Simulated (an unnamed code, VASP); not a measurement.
Two plane-wave programs on Sr2Ti3O8

INCAR

```
SYSTEM = Sr2Ti3O8
ALGO = Normal
DIPOL = 0.5 0.5 0.500
EDIFF = 1E-6
EDIFFG = -0.01
ENCUT = 520
GGA = PE
IBRION = 2
IDIPOL = 3
ISIF = 2
ISMEAR = 0
LASPH = .True.
LCHARG = .False.
LDIPOL = .True.
LREAL = .False.
LWAVE = .False.
NELM = 100
NSW = 80
PREC = Accurate
SIGMA = 0.03
```

Contents of KPOINTS:

```
k-points
0
Gamma
  8 8 1
  0 0 0
```

File POSCAR:

```
Sr2Ti3O8
1.0
    3.9000000000      0.0000000000      0.0000000000
    0.0000000000      3.9000000000      0.0000000000
    0.0000000000      0.0000000000     21.8000000000
Ti O Sr
3 8 2
Direct
    0.5000000000      0.5000000000      0.3211009174
    0.5000000000      0.5000000000      0.5000000000
    0.5000000000      0.5000000000      0.6788990826
    0.0000000000      0.5000000000      0.3211009174
    0.5000000000      0.0000000000      0.3211009174
    0.5000000000      0.5000000000      0.4105504587
    0.0000000000      0.5000000000      0.5000000000
    0.5000000000      0.0000000000      0.5000000000
    0.5000000000      0.5000000000      0.5894495413
    0.0000000000      0.5000000000      0.6788990826
    0.5000000000      0.0000000000      0.6788990826
    0.0000000000      0.0000000000      0.4105504587
    0.0000000000      0.0000000000      0.5894495413
```

Input for the unnamed code:

```yaml
crystal:
  lattice:
    - [3.9, 0.0, 0.0]
    - [0.0, 3.9, 0.0]
    - [0.0, 0.0, 21.8]
  atoms:
    - { symbol: Ti, position: [0.5, 0.5, 0.3211009174] }
    - { symbol: O, position: [0.0, 0.5, 0.3211009174] }
    - { symbol: O, position: [0.5, 0.0, 0.3211009174] }
    - { symbol: Sr, position: [0.0, 0.0, 0.4105504587] }
    - { symbol: O, position: [0.5, 0.5, 0.4105504587] }
    - { symbol: Ti, position: [0.5, 0.5, 0.5] }
    - { symbol: O, position: [0.0, 0.5, 0.5] }
    - { symbol: O, position: [0.5, 0.0, 0.5] }
    - { symbol: Sr, position: [0.0, 0.0, 0.5894495413] }
    - { symbol: O, position: [0.5, 0.5, 0.5894495413] }
    - { symbol: Ti, position: [0.5, 0.5, 0.6788990826] }
    - { symbol: O, position: [0.0, 0.5, 0.6788990826] }
    - { symbol: O, position: [0.5, 0.0, 0.6788990826] }
basis:
  ecutwfc: 420
kpoints:
  mp_grid: { grid: [8, 8, 1] }
hamiltonian:
  xc: pbe
  pseudopotentials: { kind: paw, paw: { folder: soft_1 } }
scf:
  occupations: { method: gaussian, width: 0.03 }
  n_extra_bands: 10
  max_iter: 160
output:
  forces: true
  eigenvalues: true
  write_density: true
  write_potential: true
  elf: true
  volumetric_format: npy
relax:
  adjacent_minimum: "off"
  f_tol: 0.01
  max_steps: 60
efield:
  axis: 3
  dipole_correction: true
```

Alike in both runs: task relaxation of the atoms; functional PBE; k mesh 8 × 8 × 1; occupations gaussian, width 0.03 eV; no spin polarisation.

|  | VASP | unnamed code |
| --- | --- | --- |
| version | VASP 6.6.1 | unnamed code |
| potentials or method | VASP PAW PBE potentials, release 64 (Ti_sv, O, Sr_sv), cutoff 520 eV | scalar-relativistic, plane waves, PAW |
| valence electrons in the cell | 104 | 104 |

```tsv
	VASP	unnamed code	unnamed code less VASP
gap on the k mesh at the Fermi level, each at its own relaxed structure (eV)	1.09	1.13	+0.043
```

The unnamed code's warnings: xc potential rough in thin density.

Run times:

|  | unnamed code | VASP |
| --- | --- | --- |
| wall time | 35 s | not given |
| run on | 4 threads | 1 core |
| processor | Intel Xeon 6975P-C (Granite Rapids) | AMD EPYC 9R45 (Zen 5) |
| launch command | `dft run input.yaml --threads 4 --pin off --max-ram 10240MiB --backend cpu --events-out ev --progress --plain --runs-dir out` | `mpirun -np 1 vasp_std > vasp.out` |

Each time is that of a single run on a host shared with other jobs, which can slow it. The unnamed code's time covers its whole relaxation, of 6 steps. The unnamed code was a development build. These times show the scale of the cost.
